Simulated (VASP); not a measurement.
# TiCo (Fm-3m) in VASP: further runs

Runs on TiCo. Level: PBE. Tasks: single point, relaxation of cell and atoms.

Everything below comes from runs of VASP 6.6.1. Logs are shortened: lines on timing, memory, paths and dates and some standing lists are left out, and cuts for length are marked.

### Step 1. The cell of the first run

The structure is cubic, space group Fm-3m (No. 225). The conventional cell has a = 4.669 Å, b = 4.669 Å, c = 4.669 Å, α = 90.00°, β = 90.00°, γ = 90.00°. Ti (site symmetry m-3m) has 6 Co at 2.33 Å within 3.1 Å. Co (site symmetry m-3m) has 6 Ti at 2.33 Å within 3.1 Å.

The cell was built from a structure type or drawn by symmetry, and may not be a known phase.

### Step 2. Single point, PBE, collinear spin, ferromagnetic start

INCAR reads:

```
PREC = Accurate
ENCUT = 520
EDIFF = 1E-6
ISMEAR = 0
SIGMA = 0.1
LREAL = False
LASPH = True
NELM = 150
ALGO = Normal
ISIF = 2
LWAVE = False
LCHARG = False
ISPIN = 2
MAGMOM = 0 3
LORBIT = 11
LMAXMIX = 4
GGA = PE
NBANDS = 22
```

KPOINTS reads:

```
regular mesh
0
Gamma
  6 6 6
```

POSCAR reads:

```
TiCo
1.0
    0.0000000000      2.3344845800      2.3344845800
    2.3344845800      0.0000000000      2.3344845800
    2.3344845800      2.3344845800      0.0000000000
Ti Co
1 1
Direct
    0.5000000000      0.5000000000      0.5000000000
    0.0000000000      0.0000000000      0.0000000000
```

Potentials or basis: VASP PAW PBE potentials, release 64 (Ti_sv, Co).

Launch:

```console
cat potpaw_PBE.64/Ti_sv/POTCAR potpaw_PBE.64/Co/POTCAR > POTCAR
mpirun -np 1 vasp_std > vasp.out
```

OUTCAR:

```text
PREC = Accurate
   ENCUT = 520
   EDIFF = 1E-6
   ISMEAR = 0
   LREAL = False
   LASPH = True
   NELM = 150
   ISIF = 2
   ISPIN = 2
   LORBIT = 11
   GGA = PE

 ion  position               nearest neighbor table
   1  0.500  0.500  0.500-   2 2.33   2 2.33   2 2.33   2 2.33   2 2.33   2 2.33
   2  0.000  0.000  0.000-   1 2.33   1 2.33   1 2.33   1 2.33   1 2.33   1 2.33

  LATTYP: Found a face centered cubic cell.
 ALAT       =     4.6689691600

  Lattice vectors:

 A1 = (   0.0000000000,   2.3344845800,   2.3344845800)
 A2 = (   2.3344845800,   0.0000000000,   2.3344845800)
 A3 = (   2.3344845800,   2.3344845800,   0.0000000000)

Analysis of symmetry for initial positions (statically):
=====================================================================
 Subroutine PRICEL returns:
 Original cell was already a primitive cell.

 Routine SETGRP: Setting up the symmetry group for a
 face centered cubic supercell.

 Subroutine GETGRP returns: Found 48 space group operations
 (whereof 48 operations were pure point group operations)
 out of a pool of 48 trial point group operations.

The static configuration has the point symmetry O_h .

Analysis of symmetry for dynamics (positions and initial velocities):
=====================================================================
 Subroutine PRICEL returns:
 Original cell was already a primitive cell.

 Routine SETGRP: Setting up the symmetry group for a
 face centered cubic supercell.

 Subroutine GETGRP returns: Found 48 space group operations
 (whereof 48 operations were pure point group operations)
 out of a pool of 48 trial point group operations.

The dynamic configuration has the point symmetry O_h .

Analysis of structural, dynamic, and magnetic symmetry:
=====================================================================
 Subroutine PRICEL returns:
 Original cell was already a primitive cell.

 Routine SETGRP: Setting up the symmetry group for a
 face centered cubic supercell.

 Subroutine GETGRP returns: Found 48 space group operations
 (whereof 48 operations were pure point group operations)
 out of a pool of 48 trial point group operations.

The overall configuration has the point symmetry O_h .

 Subroutine INISYM returns: Found 48 space group operations
 (whereof 48 operations are pure point group operations),
 and found     1 'primitive' translations

[... 107 lines left out ...]
  Fermi-wavevector in a.u.,A,eV,Ry     =   1.535608  2.901878 32.083772  2.358091
  Thomas-Fermi vector in A             =   2.642372
   LORBIT       =     11    0 simple, 1 ext, 2 COOP (PROOUT), +10 PAW based schemes
   GGA     = PE    functional components
   LHFCALC =     F    Hartree Fock is set to
   AEXX    =    0.0000 exact exchange contribution
   IVDW    =     0    specifies the selected vdW correction
   LEPSILON=     F    determine dielectric tensor
   LRPA    =     F    only Hartree local field effects (RPA)
 spin polarized calculation
 Gauss-broadening in eV      SIGMA  =   0.10
  energy-cutoff  :      520.00
  volume of cell :       25.45
 maximum number of plane-waves:       701
 NGX is ok and might be reduce to    28
   NGX = 13   NGY = 13   NGZ = 13

 number of electron      20.9999997 magnetization      -0.0001661

 number of electron      20.9999997 magnetization       0.0003036

 Free energy of the ion-electron system (eV)
  ---------------------------------------------------
  ext. energy  EPLUGINS =         0.00000000
  ---------------------------------------------------
  free energy    TOTEN  =       -14.55800907 eV

  energy without entropy =      -14.54336040  energy(sigma->0) =      -14.55068473

 E-fermi :  10.2061     XC(G=0): -12.7101

 val. band max:       10.1837049200   @ k =   0.5000   0.0000   0.0000
 cond. band min:      10.2387820614   @ k =  -0.3333   0.3333   0.1667
 fundamental gap:      0.0550771414
 Fermi energy:        10.2061362226

 spin component 1

 k-point     1 :       0.0000    0.0000    0.0000
  band No.  band energies     occupation
      1     -46.4234      1.00000
      2     -22.6090      1.00000
      3     -22.6090      1.00000
      4     -22.6090      1.00000
      5       2.8363      1.00000
      6       7.0025      1.00000
[... 389 lines left out ...]
     21      29.3693      0.00000
     22      33.6692      0.00000
 Fermi energy:        10.2061362226

 spin component 2

 k-point     1 :       0.0000    0.0000    0.0000
  band No.  band energies     occupation
      1     -46.4235      1.00000
      2     -22.6090      1.00000
      3     -22.6090      1.00000
      4     -22.6090      1.00000
      5       2.8364      1.00000
      6       7.0025      1.00000
[... 389 lines left out ...]
     21      29.3693      0.00000
     22      33.6693      0.00000

------------------------ aborting loop because EDIFF is reached ----------------------------------------

  FORCE on cell =-STRESS in cart. coord.  units (eV):
  Direction    XX          YY          ZZ          XY          YZ          ZX
  --------------------------------------------------------------------------------------
  -------------------------------------------------------------------------------------
  Total        3.2777394      3.2777394      3.2777394     -0.0000000     -0.0000000     -0.0000000
  in kB      206.3868325    206.3868325    206.3868325     -0.0000000     -0.0000000     -0.0000000
  external PRESSURE =     206.3868325 kB  Pullay stress =       0.0000000 kB

 VOLUME and BASIS-vectors are now :
 -----------------------------------------------------------------------------
  energy-cutoff  :      520.00
  volume of cell :       25.45
      direct lattice vectors                 reciprocal lattice vectors
     0.000000000  2.334484580  2.334484580    -0.214180040  0.214180040  0.214180040
     2.334484580  0.000000000  2.334484580     0.214180040 -0.214180040  0.214180040
     2.334484580  2.334484580  0.000000000     0.214180040  0.214180040 -0.214180040

 POSITION                                       TOTAL-FORCE (eV/Angst)
 -----------------------------------------------------------------------------------
      2.33448      2.33448      2.33448        -0.000000     -0.000000      0.000000
      0.00000      0.00000      0.00000         0.000000      0.000000     -0.000000
 -----------------------------------------------------------------------------------
    total drift:                                0.000000      0.000000      0.000000

  FREE ENERGIE OF THE ION-ELECTRON SYSTEM (eV)
  ---------------------------------------------------
  free  energy   TOTEN  =       -14.5580090691 eV

  energy  without entropy=      -14.5433603988  energy(sigma->0) =      -14.55068473

 total charge

# of ion       s       p       d       tot
------------------------------------------
    1        2.270   6.176   2.056  10.502
    2        0.635   0.390   7.569   8.594
--------------------------------------------------
tot          2.904   6.566   9.626  19.096

 magnetization (x)

# of ion       s       p       d       tot
------------------------------------------
    1       -0.000   0.000   0.000   0.000
    2        0.000   0.000   0.000   0.000
--------------------------------------------------
tot          0.000   0.000   0.000   0.000
```

stdout:

```text
POSCAR found type information on POSCAR TiCo
 POSCAR found :  2 types and       2 ions
 scaLAPACK will be used
 LDA part: xc-table for (Slater+PW92), standard interpolation
 POSCAR, INCAR and KPOINTS ok, starting setup
 FFT: planning ... GRIDC
 FFT: planning ... GRID_SOFT
 FFT: planning ... GRID
 WAVECAR not read
 entering main loop
```

Run time: 26 s. Hardware: 1 thread of AMD EPYC 9R45 (Zen 5), shared host; peak memory 0.14 GiB.

What came out:

- Free energy: -14.5580 eV
- Pressure: 20.6 GPa
- Net moment: 0.00 μB per cell
- Valence electrons inside the program's atomic spheres: Ti 10.50; Co 8.59

Caveat: the k points lie up to 0.39 Å⁻¹ apart.

### Step 3. Single point, PBE, collinear spin, ferromagnetic start

This run uses another cell than the first one, of 14.25 Å³/atom.

INCAR reads:

```
ALGO     = Normal         # electronic algorithm
EDIFF    = 1E-6           # SCF threshold, eV
ENCUT    = 520            # plane-wave cutoff, eV
GGA      = PE             # functional
ISIF     = 2              # what is computed and relaxed
ISMEAR   = 0              # smearing method
ISPIN    = 2              # spin polarisation
LASPH    = T              # aspherical terms in the spheres
LCHARG   = F              # write CHGCAR
LMAXMIX  = 4              # l up to which the mixer works
LORBIT   = 11             # projections on sites
LREAL    = F              # projectors in reciprocal space
LWAVE    = F              # write WAVECAR
MAGMOM   = 0 3            # initial moments
NBANDS   = 22             # bands
NELM     = 150            # most SCF steps
PREC     = Accurate       # precision mode
SIGMA    = 0.1            # smearing width, eV
```

KPOINTS reads:

```
k-points
0
Gamma
  6 6 6
```

POSCAR reads:

```
TiCo
1.0
    0.0000000000      2.4244142796      2.4244142796
    2.4244142796      0.0000000000      2.4244142796
    2.4244142796      2.4244142796      0.0000000000
Ti Co
1 1
Direct
    0.5000000000      0.5000000000      0.5000000000
    0.0000000000      0.0000000000      0.0000000000
```

Potentials or basis: VASP PAW PBE potentials, release 64 (Ti_sv, Co).

Launch:

```console
cat potpaw_PBE.64/Ti_sv/POTCAR potpaw_PBE.64/Co/POTCAR > POTCAR
mpirun -np 1 vasp_std > vasp.out
```

It took 24 s on 1 thread of AMD EPYC 9R45 (Zen 5), shared host; peak memory 0.14 GiB.

The run converged. Its results:

```yaml
Free_energy: -14.7382 eV
Pressure: 0.0 GPa
Net_moment: 0.00 μB per cell
Valence_electrons_inside_the_program's_atomic_spheres: Ti 10.32; Co 8.41
```

Levels at points of the mesh, in eV from the Fermi level:
Spin up:
| k point | band 8 | band 9 | band 10 | band 11 | band 12 | band 13 |
| --- | --- | --- | --- | --- | --- | --- |
| (0.00, 0.00, 0.00) | -2.51 | -2.51 | -2.51 | 2.37 | 2.37 | 2.37 |
| (0.50, 0.00, 0.00) | -1.44 | -0.84 | -0.84 | 0.03 | 0.03 | 0.41 |
| (0.50, 0.50, 0.00) | -1.70 | -0.70 | -0.70 | -0.48 | 2.16 | 2.43 |
Spin down:
| k point | band 7 | band 8 | band 9 | band 10 | band 11 | band 12 | band 13 | band 14 |
| --- | --- | --- | --- | --- | --- | --- | --- | --- |
| (0.00, 0.00, 0.00) | -2.72 | -2.51 | -2.51 | -2.51 | 2.37 | 2.37 | 2.37 | 3.59 |
| (0.50, 0.00, 0.00) | -1.44 | -1.44 | -0.84 | -0.84 | 0.03 | 0.03 | 0.41 | 2.06 |
| (0.50, 0.50, 0.00) | -2.17 | -1.70 | -0.70 | -0.70 | -0.48 | 2.16 | 2.43 | 2.43 |

Caveat: the k points lie up to 0.37 Å⁻¹ apart.

### Step 4. Relaxation of cell and atoms, PBE, collinear spin, ferromagnetic start

INCAR reads:

```
SYSTEM = TiCo
PREC = Accurate
ENCUT = 600
EDIFF = 1E-6
ISMEAR = 0
SIGMA = 0.1
LREAL = .False.
LASPH = .True.
NELM = 150
ALGO = Normal
ISIF = 3
LWAVE = .False.
LCHARG = .False.
ISPIN = 2
MAGMOM = 0 3
LORBIT = 11
LMAXMIX = 4
GGA = PE
IBRION = 2
NSW = 90
EDIFFG = -0.04
```

KPOINTS reads:

```
Automatic mesh
0
Gamma
  6 6 6
  0 0 0
```

POSCAR reads:

```
TiCo
1.0
    0.0000000000      2.3344845800      2.3344845800
    2.3344845800      0.0000000000      2.3344845800
    2.3344845800      2.3344845800      0.0000000000
Ti Co
1 1
Direct
    0.5000000000      0.5000000000      0.5000000000
    0.0000000000      0.0000000000      0.0000000000
```

Launch:

```console
cat potpaw_PBE.64/Ti_sv/POTCAR potpaw_PBE.64/Co/POTCAR > POTCAR
mpirun -np 1 vasp_std > vasp.out
```

It took 56 s on 1 thread of AMD EPYC 9R45 (Zen 5), shared host; peak memory 0.15 GiB.

The run converged. Its results:

```yaml
Free_energy: -14.7364 eV
Relaxed_volume: 14.28 Å³/atom
Relaxed_cell: a = 3.431 Å, b = 3.431 Å, c = 3.431 Å, α = 60.00°, β = 60.00°, γ = 60.00°
Space_group_after_relaxing_to_0.1_Å: Fm-3m (No. 225)
Energy_gained_by_relaxing: 89.4 meV/atom
Ionic_steps: 3
Pressure_after_relaxing: -0.2 GPa
Net_moment: 0.00 μB per cell
Valence_electrons_inside_the_program's_atomic_spheres: Ti 10.32; Co 8.41
```

The path:
```
step  energy change (eV)  largest force (eV/Å)  pressure (GPa)  volume (Å³)
   1              0.0000                0.0000           20.62        25.45
   2             -0.0260                0.0000          -12.76        31.96
   3             -0.1789                0.0000           -0.19        28.56
```

Final structure:
```
CELL_PARAMETERS angstrom
0.00000 2.42611 2.42611
2.42611 0.00000 2.42611
2.42611 2.42611 0.00000
ATOMIC_POSITIONS crystal
Ti 0.50000 0.50000 0.50000
Co 0.00000 0.00000 0.00000
```

Levels at points of the mesh, in eV from the Fermi level:
Spin up:
```
           k point  band 6  band 7  band 8  band 9  band 10  band 11  band 12  band 13  band 14  band 15
(0.00, 0.00, 0.00)   -2.72   -2.72   -2.50   -2.50    -2.50     2.37     2.37     2.37     3.58     3.58
(0.50, 0.00, 0.00)   -2.99   -1.44   -1.44   -0.83    -0.83     0.03     0.03     0.41     2.06     2.06
(0.50, 0.50, 0.00)   -3.01   -2.16   -1.70   -0.69    -0.69    -0.48     2.16     2.42     2.42     3.66
```
Spin down:
```tsv
k point	band 8	band 9	band 10	band 11	band 12	band 13
(0.00, 0.00, 0.00)	-2.50	-2.50	-2.50	2.37	2.37	2.37
(0.50, 0.00, 0.00)	-1.44	-0.83	-0.83	0.03	0.03	0.41
(0.50, 0.50, 0.00)	-1.70	-0.69	-0.69	-0.48	2.16	2.42
```

Caveat: the k points lie up to 0.37 Å⁻¹ apart in the final cell.

### Step 5. Single point, PBE

This run uses another cell than the first one, of 14.28 Å³/atom.

INCAR reads:

```
PREC     = Accurate       # precision mode
ENCUT    = 520            # plane-wave cutoff, eV
EDIFF    = 1E-7           # SCF threshold, eV
ISMEAR   = 0              # smearing method
SIGMA    = 0.1            # smearing width, eV
LREAL    = False          # projectors in reciprocal space
LASPH    = True           # aspherical terms in the spheres
NELM     = 80             # most SCF steps
ALGO     = Normal         # electronic algorithm
ISIF     = 2              # what is computed and relaxed
LWAVE    = False          # write WAVECAR
LCHARG   = False          # write CHGCAR
GGA      = PE             # functional
NBANDS   = 18             # bands
```

KPOINTS reads:

```
Automatic mesh
0
Gamma
  20 20 20
```

POSCAR reads:

```
TiCo
1.0
    0.0000000000      2.4260812470      2.4260812470
    2.4260812470      0.0000000000      2.4260812470
    2.4260812470      2.4260812470      0.0000000000
Ti Co
1 1
Direct
    0.5000000000      0.5000000000      0.5000000000
    0.0000000000      0.0000000000      0.0000000000
```

Launch:

```console
cat potpaw_PBE.64/Ti_sv/POTCAR potpaw_PBE.64/Co/POTCAR > POTCAR
mpirun -np 1 vasp_std > vasp.out
```

Wall time 2.4 min (1 thread of AMD EPYC 9R45 (Zen 5), shared host); peak memory 0.23 GiB.

Results (log left out):

```
Free energy            : -14.7437 eV
Pressure               : -0.3 GPa
Band gap on the k mesh : zero (an odd number of electrons rules out a gap without spin polarisation)
```

Levels at points of the mesh, in eV from the Fermi level:
```tsv
k point	band 6	band 7	band 8	band 9	band 10	band 11	band 12	band 13	band 14	band 15
(0.00, 0.00, 0.00)	-2.74	-2.74	-2.53	-2.53	-2.53	2.34	2.34	2.34	3.55	3.55
(0.50, 0.00, 0.00)	-3.03	-1.46	-1.46	-0.86	-0.86	0.00	0.00	0.38	2.03	2.03
(0.50, 0.50, 0.00)	-3.04	-2.19	-1.73	-0.72	-0.72	-0.51	2.13	2.39	2.39	3.64
```

Caveat: the run has no spin polarisation.

### Step 6. Relaxation of cell and atoms, PBE

This run uses another cell than the first one, of 14.25 Å³/atom.

INCAR reads:

```
ALGO = Fast
EDIFF = 1E-6
EDIFFG = -0.01
ENCUT = 600
GGA = PE
IBRION = 2
ISIF = 3
ISMEAR = 0
LASPH = T
LCHARG = F
LREAL = F
LWAVE = F
NELM = 60
NSW = 100
PREC = Accurate
SIGMA = 0.1
```

KPOINTS reads:

```
k-points
0
Gamma
  20 20 20
```

POSCAR reads:

```
TiCo
1.0
    0.0000000000      2.4244142796      2.4244142796
    2.4244142796      0.0000000000      2.4244142796
    2.4244142796      2.4244142796      0.0000000000
Ti Co
1 1
Direct
    0.5000000000      0.5000000000      0.5000000000
    0.0000000000      0.0000000000      0.0000000000
```

Potentials or basis: VASP PAW PBE potentials, release 64 (Ti_sv, Co).

Launch:

```console
cat potpaw_PBE.64/Ti_sv/POTCAR potpaw_PBE.64/Co/POTCAR > POTCAR
mpirun -np 1 vasp_std > vasp.out
```

Wall time 3.4 min (1 thread of AMD EPYC 9R45 (Zen 5), shared host); peak memory 0.24 GiB.

The run converged. Its results:

```
Free energy             : -14.7433 eV
Pressure after relaxing : 0.0 GPa
Band gap on the k mesh  : zero (an odd number of electrons rules out a gap without spin polarisation)
```

Final structure:
```cif
data_structure
_symmetry_space_group_name_H-M 'P 1'
_symmetry_Int_Tables_number 1
_cell_length_a 3.4286
_cell_length_b 3.4286
_cell_length_c 3.4286
_cell_angle_alpha 60.000
_cell_angle_beta 60.000
_cell_angle_gamma 60.000
_cell_volume 28.50
loop_
_atom_site_label
_atom_site_type_symbol
_atom_site_fract_x
_atom_site_fract_y
_atom_site_fract_z
_atom_site_occupancy
Ti1 Ti 0.50000 0.50000 0.50000 1
Co1 Co 0.00000 0.00000 0.00000 1
```

Levels at points of the mesh, in eV from the Fermi level:
```tsv
k point	band 7	band 8	band 9	band 10	band 11	band 12	band 13	band 14
(0.00, 0.00, 0.00)	-2.75	-2.53	-2.53	-2.53	2.35	2.35	2.35	3.56
(0.50, 0.00, 0.00)	-1.47	-1.47	-0.86	-0.86	0.00	0.00	0.38	2.04
(0.50, 0.50, 0.00)	-2.19	-1.73	-0.72	-0.72	-0.51	2.14	2.40	2.40
```

Caveat: the relaxation stopped at its first step, so nothing moved; the run has no spin polarisation.
